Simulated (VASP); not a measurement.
# ZnSe in VASP: a series of runs

Runs on ZnSe. Level: PBE+D3(BJ). Tasks: single point.

Everything below comes from runs of VASP 6.6.1. Logs are shortened: lines on timing, memory, paths and dates and some standing lists are left out, and cuts for length are marked.

## 1. The cell of the first run

The cell holds a slab with vacuum, 2 atoms: a = 4.065 Å, b = 4.065 Å, c = 15.756 Å, α = 90.00°, β = 90.00°, γ = 120.00°.

## 2. Single point, PBE+D3(BJ)

File INCAR:

```
SYSTEM = ZnSe
PREC = Accurate ; ENCUT = 400
EDIFF = 1E-6 ; ISMEAR = 0
SIGMA = 0.05 ; LREAL = .False.
LASPH = .True. ; NELM = 120
ALGO = Normal ; ISIF = 2
LWAVE = .False. ; LCHARG = .True.
LDIPOL = .True. ; IDIPOL = 3
DIPOL = 0.5 0.5 0.262 ; GGA = PE
IVDW = 12 ; LELF = .True.
LVHAR = .True. ; LVACPOTAV = .True.
NBANDS = 16 ; GGA_COMPAT = .False.
NELMDL = -8
```

File KPOINTS:

```
regular mesh
0
Gamma
  9 9 1
  0 0 0
```

File POSCAR:

```
ZnSe
1.0
    4.0653986878      0.0000000000      0.0000000000
   -2.0326993439      3.5207385402      0.0000000000
    0.0000000000      0.0000000000     15.7562477946
Zn Se
1 1
Direct
    0.3333333333      0.6666666667      0.2701307983
    0.6666666667      0.3333333333      0.2538675484
```

Potentials or basis: VASP PAW PBE potentials, release 64 (Zn, Se).

On the command line:

```sh
$ cat potpaw_PBE.64/Zn/POTCAR potpaw_PBE.64/Se/POTCAR > POTCAR
$ mpirun -np 1 vasp_std > vasp.out
```

OUTCAR:

```text
SYSTEM = ZnSe
   PREC = Accurate
   ENCUT = 400
   EDIFF = 1E-6
   ISMEAR = 0
   LREAL = .False.
   LASPH = .True.
   NELM = 120
   ISIF = 2
   GGA = PE
   IVDW = 12
   NELMDL = -8
 IVDW          = 12

 ion  position               nearest neighbor table
   1  0.333  0.667  0.270-   2 2.36   2 2.36   2 2.36
   2  0.667  0.333  0.254-   1 2.36   1 2.36   1 2.36

  LATTYP: Found a hexagonal cell.
 ALAT       =     4.0653986878
 C/A-ratio  =     3.8756955971

  Lattice vectors:

 A1 = (   4.0653986878,   0.0000000000,   0.0000000000)
 A2 = (  -2.0326993439,   3.5207385402,   0.0000000000)
 A3 = (   0.0000000000,   0.0000000000,  15.7562477946)

Analysis of symmetry for initial positions (statically):
=====================================================================
 Subroutine PRICEL returns:
 Original cell was already a primitive cell.

 Routine SETGRP: Setting up the symmetry group for a
 hexagonal supercell.

 Subroutine GETGRP returns: Found  6 space group operations
 (whereof  6 operations were pure point group operations)
 out of a pool of 24 trial point group operations.

The static configuration has the point symmetry C_3v.

Analysis of symmetry for dynamics (positions and initial velocities):
=====================================================================
 Subroutine PRICEL returns:
 Original cell was already a primitive cell.

 Routine SETGRP: Setting up the symmetry group for a
 hexagonal supercell.

 Subroutine GETGRP returns: Found  6 space group operations
 (whereof  6 operations were pure point group operations)
 out of a pool of 24 trial point group operations.

The dynamic configuration has the point symmetry C_3v.

 Subroutine INISYM returns: Found  6 space group operations
 (whereof  6 operations are pure point group operations),
 and found     1 'primitive' translations

----------------------------------------------------------------------------------------

                                     Primitive cell

  volume of cell :     225.5224

  direct lattice vectors                    reciprocal lattice vectors
     4.065398688  0.000000000  0.000000000     0.245978335  0.142015658  0.000000000
    -2.032699344  3.520738540  0.000000000     0.000000000  0.284031316  0.000000000
     0.000000000  0.000000000 15.756247795     0.000000000  0.000000000  0.063466887

  length of vectors
     4.065398688  4.065398688 15.756247795     0.284031316  0.284031316  0.063466887

  position of ions in fractional coordinates (direct lattice)
     0.333333333  0.666666667  0.270130798
     0.666666667  0.333333333  0.253867548

  ion indices of the primitive-cell ions
   primitive index   ion index
                 1           1
                 2           2

----------------------------------------------------------------------------------------

 KPOINTS: regular mesh

Automatic generation of k-mesh.
 Grid dimensions read from file:
 generate k-points for:    9    9    1

 Generating k-lattice:

  Cartesian coordinates                     Fractional coordinates (reciprocal lattice)
     0.027330926  0.015779518  0.000000000     0.111111111  0.000000000  0.000000000
     0.000000000  0.031559035  0.000000000     0.000000000  0.111111111  0.000000000
     0.000000000  0.000000000  0.063466887     0.000000000  0.000000000  1.000000000

  Length of vectors
     0.031559035  0.031559035  0.063466887

  Shift w.r.t. Gamma in fractional coordinates (k-lattice)
     0.000000000  0.000000000  0.000000000

 Subroutine IBZKPT returns following result:
 ===========================================

 Found     12 irreducible k-points:

 Following reciprocal coordinates:
            Coordinates               Weight
  0.000000  0.000000  0.000000      1.000000
  0.111111 -0.000000  0.000000      6.000000
  0.222222  0.000000  0.000000      6.000000
  0.333333  0.000000  0.000000      6.000000
  0.444444  0.000000  0.000000      6.000000
  0.111111  0.111111  0.000000      6.000000
  0.222222  0.111111  0.000000     12.000000
  0.333333  0.111111  0.000000     12.000000
  0.444444  0.111111  0.000000      6.000000
  0.222222  0.222222  0.000000      6.000000
  0.333333  0.222222  0.000000     12.000000
  0.333333  0.333333  0.000000      2.000000
   k-points           NKPTS =     12   k-points in BZ     NKDIM =     12   number of bands    NBANDS=     16
   number of dos      NEDOS =    301   number of ions     NIONS =      2
   total plane-waves  NPLWV =  84672
   dimension x,y,z NGX =    28 NGY =   28 NGZ =  108
   dimension x,y,z NGXF=    56 NGYF=   56 NGZF=  216
   ions per type =               1   1
   NGX,Y,Z   is equivalent  to a cutoff of  11.45, 11.45, 11.40 a.u.
   NGXF,Y,Z  is equivalent  to a cutoff of  22.90, 22.90, 22.79 a.u.
 SYSTEM =  ZnSe
   PREC   = accura    normal or accurate (medium, high low for compatibility)
   ISTART =      0    job   : 0-new  1-cont  2-samecut
   ICHARG =      2    charge: 1-file 2-atom 10-const
   ISPIN  =      1    spin polarized calculation?
   LNONCOLLINEAR =      F non collinear calculations
   LSORBIT =      F    spin-orbit coupling
   LASPH  =      T    aspherical Exc in radial PAW
   ENCUT  =  400.0 eV  29.40 Ry    5.42 a.u.   6.63  6.63 25.69*2*pi/ulx,y,z
   NELM   =    120;   NELMIN=  2; NELMDL= -8     # of ELM steps
   EDIFF  = 0.1E-05   stopping-criterion for ELM
   LREAL  =      F    real-space projection
[... 7 lines left out ...]
   TEBEG  =    0.0;   TEEND  =   0.0 temperature during run
   PSTRESS=    0.0 pullay stress
   NELECT =      18.0000    total number of electrons
   NUPDOWN=      -1.0000    fix difference up-down
   EMIN   =  10.00;   EMAX   =-10.00  energy-range for DOS
   EFERMI =   0.00;   METHOD = LEGACY
   ISMEAR =     0;   SIGMA  =   0.05  broadening in eV -4-tet -1-fermi 0-gaus
   EFERMI_NEDOS =   21; number of points for ismear=-14 and -15
   IALGO  =     38    algorithm
   IMIX   =      4    mixing-type and parameters
     AMIX     =   0.40;   BMIX     =  1.00
     AMIX_MAG =   1.60;   BMIX_MAG =  1.00
  volume/ion in A,a.u.               =     112.76       760.95
  Fermi-wavevector in a.u.,A,eV,Ry     =   0.704859  1.331991  6.759736  0.496827
  Thomas-Fermi vector in A             =   1.790215
   LORBIT       =      0    0 simple, 1 ext, 2 COOP (PROOUT), +10 PAW based schemes
   GGA     = PE    functional components
   LHFCALC =     F    Hartree Fock is set to
   AEXX    =    0.0000 exact exchange contribution
   IVDW    =    12    specifies the selected vdW correction
   LEPSILON=     F    determine dielectric tensor
   LRPA    =     F    only Hartree local field effects (RPA)
 non-spin polarized calculation
 Gauss-broadening in eV      SIGMA  =   0.05
  energy-cutoff  :      400.00
  volume of cell :      225.52
 maximum number of plane-waves:      4129
 NGX is ok and might be reduce to    28
   NGX = 13   NGY = 13   NGZ = 51

 number of electron      17.9999989 magnetization

 dipolmoment           0.000000      0.000000     -0.042731 electrons x Angstroem

 Free energy of the ion-electron system (eV)
  ---------------------------------------------------
  ext. energy  EPLUGINS =         0.00000000
  ---------------------------------------------------
  free energy    TOTEN  =        -5.54293496 eV

  energy without entropy =       -5.54293496  energy(sigma->0) =       -5.54293496

 E-fermi :  -4.2512     XC(G=0):  -2.6136

 val. band max:       -4.4881471059   @ k =   0.0000   0.0000   0.0000
 cond. band min:      -2.6063407050   @ k =   0.0000   0.0000   0.0000
 fundamental gap:      1.8818064009
 Fermi energy:        -4.2511591873

 k-point     1 :       0.0000    0.0000    0.0000
  band No.  band energies     occupation
      1     -16.7146      2.00000
      2     -10.8176      2.00000
      3     -10.8176      2.00000
      4     -10.3790      2.00000
      5     -10.3790      2.00000
      6     -10.3105      2.00000
[... 8 lines left out ...]
     15       2.1656      0.00000
     16       2.9173      0.00000

 k-point     2 :       0.1111   -0.0000    0.0000
  band No.  band energies     occupation
      1     -16.6530      2.00000
      2     -10.8156      2.00000
      3     -10.7913      2.00000
      4     -10.3934      2.00000
      5     -10.3801      2.00000
      6     -10.3021      2.00000
[... 8 lines left out ...]
     15       2.5950      0.00000
     16       2.8401      0.00000

 k-point     3 :       0.2222    0.0000    0.0000
  band No.  band energies     occupation
      1     -16.4890      2.00000
      2     -10.7957      2.00000
      3     -10.7218      2.00000
      4     -10.4246      2.00000
      5     -10.3824      2.00000
      6     -10.2835      2.00000
[... 8 lines left out ...]
     15       2.8126      0.00000
     16       3.7245      0.00000

 k-point     4 :       0.3333    0.0000    0.0000
  band No.  band energies     occupation
      1     -16.2869      2.00000
      2     -10.7323      2.00000
      3     -10.6375      2.00000
      4     -10.4540      2.00000
      5     -10.3841      2.00000
      6     -10.2587      2.00000
[... 8 lines left out ...]
     15       3.8994      0.00000
     16       4.8773      0.00000
[... 96 lines left out ...]
 k-point    10 :       0.2222    0.2222    0.0000
  band No.  band energies     occupation
      1     -16.1946      2.00000
      2     -10.7166      2.00000
      3     -10.5740      2.00000
      4     -10.4610      2.00000
      5     -10.3920      2.00000
      6     -10.2236      2.00000
[... 8 lines left out ...]
     15       3.6838      0.00000
     16       3.9807      0.00000

 k-point    11 :       0.3333    0.2222    0.0000
  band No.  band energies     occupation
      1     -16.0838      2.00000
      2     -10.6552      2.00000
      3     -10.5330      2.00000
      4     -10.4679      2.00000
      5     -10.4001      2.00000
      6     -10.1486      2.00000
[... 8 lines left out ...]
     15       4.4445      0.00000
     16       4.5233      0.00000

 k-point    12 :       0.3333    0.3333    0.0000
  band No.  band energies     occupation
      1     -16.0454      2.00000
      2     -10.6322      2.00000
      3     -10.5272      2.00000
      4     -10.4686      2.00000
      5     -10.4090      2.00000
      6     -10.0949      2.00000
[... 8 lines left out ...]
     15       4.7764      0.00000
     16       4.8386      0.00000

------------------------ aborting loop because EDIFF is reached ----------------------------------------

 Edisp (eV)   -0.27247

 E8    (eV) :    -0.1218

  FORCE on cell =-STRESS in cart. coord.  units (eV):
  Direction    XX          YY          ZZ          XY          YZ          ZX
  --------------------------------------------------------------------------------------
  -------------------------------------------------------------------------------------
  Total       0.03004     0.03004    -0.06449     0.00000    -0.00000    -0.00000
  in kB       0.21338     0.21338    -0.45812     0.00000    -0.00000    -0.00000
  external pressure =       -0.01 kB  Pullay stress =        0.00 kB

 VOLUME and BASIS-vectors are now :
 -----------------------------------------------------------------------------
  energy-cutoff  :      400.00
  volume of cell :      225.52
      direct lattice vectors                 reciprocal lattice vectors
     4.065398688  0.000000000  0.000000000     0.245978335  0.142015658  0.000000000
    -2.032699344  3.520738540  0.000000000     0.000000000  0.284031316  0.000000000
     0.000000000  0.000000000 15.756247795     0.000000000  0.000000000  0.063466887

 POSITION                                       TOTAL-FORCE (eV/Angst)
 -----------------------------------------------------------------------------------
     -0.00000      2.34716      4.25625        -0.000000      0.000000      0.007678
      2.03270      1.17358      4.00000         0.000000      0.000000     -0.007678
 -----------------------------------------------------------------------------------
    total drift:                               -0.000005      0.000005     -0.000451

  FREE ENERGIE OF THE ION-ELECTRON SYSTEM (eV)
  ---------------------------------------------------
  free  energy   TOTEN  =        -5.8154016332 eV

  energy  without entropy=       -5.8154016332  energy(sigma->0) =       -5.81540163

 vacuum level on the upper side and lower side of the slab         1.139         1.679
```

Wall time 58 s (1 thread of Intel Xeon 8481C, shared host); peak memory 0.28 GiB.

Results:

- Free energy: -5.8154 eV
- Largest force: 0.008 eV/Å
- Band gap on the k mesh: 1.88 eV
- Dispersion energy per atom: -0.136 eV

Forces on the atoms (eV/Å):
```
Zn   0.000  0.000  0.008
Se   0.000  0.000 -0.008
```

## 3. Single point, PBE+D3(BJ)

This run uses another cell than the first one.

File INCAR:

```
SYSTEM = ZnSe
PREC = Accurate
ENCUT = 400
EDIFF = 1E-6
ISMEAR = 0
SIGMA = 0.02
LREAL = .FALSE.
LASPH = .TRUE.
NELM = 120
ALGO = Normal
ISIF = 2
LWAVE = .FALSE.
LCHARG = .FALSE.
LDIPOL = .TRUE.
IDIPOL = 3
DIPOL = 0.5 0.5 0.500
GGA = PE
IVDW = 12
NBANDS = 16
GGA_COMPAT = .FALSE.
NELMDL = -8
```

File KPOINTS:

```
regular mesh
0
G
  9 9 1
  0 0 0
```

File POSCAR:

```
ZnSe
1.0
    4.0653987105      0.0000000000      0.0000000000
   -2.0326993553      3.5207385598      0.0000000000
    0.0000000000      0.0000000000     28.0000000000
Zn Se
1 1
Direct
    0.3333333333      0.6666666667      0.5045758536
    0.6666666667      0.3333333333      0.4954241464
```

Potentials or basis: VASP PAW PBE potentials, release 64 (Zn, Se).

On the command line:

```sh
$ cat potpaw_PBE.64/Zn/POTCAR potpaw_PBE.64/Se/POTCAR > POTCAR
$ mpirun -np 1 vasp_std > vasp.out
```

Wall time 2.4 min (1 thread of Intel Xeon 8481C, shared host); peak memory 0.4 GiB.

The run converged. Its results:

```yaml
Free_energy: -5.8148 eV
Largest_force: 0.008 eV/Å
Band_gap_on_the_k_mesh: 1.88 eV
Dispersion_energy_per_atom: -0.136 eV
```

Forces in eV/Å, atoms in the order of the input:
```
Zn   0.000  0.000  0.008
Se   0.000  0.000 -0.008
```

Levels at points of the mesh, in eV from the valence-band top:
| k point | band 7 | band 8 | band 9 | band 10 | band 11 | band 12 |
| --- | --- | --- | --- | --- | --- | --- |
| (0.00, 0.00, 0.00) | -1.51 | 0.00 | 0.00 | 1.88 | 4.97 | 5.73 |

## 4. Single point, PBE+D3(BJ)

This run uses another cell than the first one.

File INCAR:

```
  PREC = Accurate
  ENCUT = 400
  EDIFF = 1E-6
  ISMEAR = 0
  SIGMA = 0.02
  LREAL = False
  LASPH = True
  NELM = 120
  ALGO = Normal
  ISIF = 2
  LWAVE = False
  LCHARG = False
  LDIPOL = True
  IDIPOL = 3
  DIPOL = 0.5 0.5 0.500
  GGA = PE
  IVDW = 12
  NBANDS = 16
  GGA_COMPAT = False
  NELMDL = -8
```

File KPOINTS:

```
regular mesh
0
Gamma
  9 9 1
```

File POSCAR:

```
ZnSe
1.0
    4.1068761851      0.0000000000      0.0000000000
   -2.0534380926      3.5566591065      0.0000000000
    0.0000000000      0.0000000000     28.0000000000
Zn Se
1 1
Direct
    0.3333333333      0.6666666667      0.5086428571
    0.6666666667      0.3333333333      0.4913571429
```

On the command line:

```sh
$ cat potpaw_PBE.64/Zn/POTCAR potpaw_PBE.64/Se/POTCAR > POTCAR
$ mpirun -np 1 vasp_std > vasp.out
```

It took 98 s on 1 thread of Intel Xeon 8481C, shared host; peak memory 0.41 GiB.

Results (log left out):

```yaml
Free_energy: -5.7780 eV
Largest_force: 0.297 eV/Å
Band_gap_on_the_k_mesh: 1.81 eV
Dispersion_energy_per_atom: -0.132 eV
```

Forces in eV/Å, atoms in the order of the input:
```
Zn   0.000  0.000 -0.297
Se   0.000  0.000  0.297
```

Levels at points of the mesh, in eV from the valence-band top:
```csv
k point,band 6,band 7,band 8,band 9,band 10,band 11,band 12,band 13
"(0.00, 0.00, 0.00)",-5.85,-1.64,0.00,0.00,1.81,4.48,5.42,5.84
```

## 5. Overview

```tsv
cell	smearing	gap on the mesh (eV)	largest force (eV/Å)
a = 4.065, b = 4.065, c = 15.756 Å, angles 90.0, 90.0, 120.0°, 2 atoms, atomic positions A	gaussian 0.05 eV	1.88	0.01
a = 4.065, b = 4.065, c = 28.000 Å, angles 90.0, 90.0, 120.0°, 2 atoms, atomic positions A	gaussian 0.02 eV	1.88	0.01
a = 4.107, b = 4.107, c = 28.000 Å, angles 90.0, 90.0, 120.0°, 2 atoms, atomic positions B	gaussian 0.02 eV	1.81	0.30
```

Alike in all rows: task single point; level PBE+D3(BJ); potentials or basis VASP PAW PBE potentials, release 64 (Zn, Se); no spin polarisation; k mesh 9 × 9 × 1; cutoff (eV) 400.

Absolute energies hang on the potentials; compare differences alone.
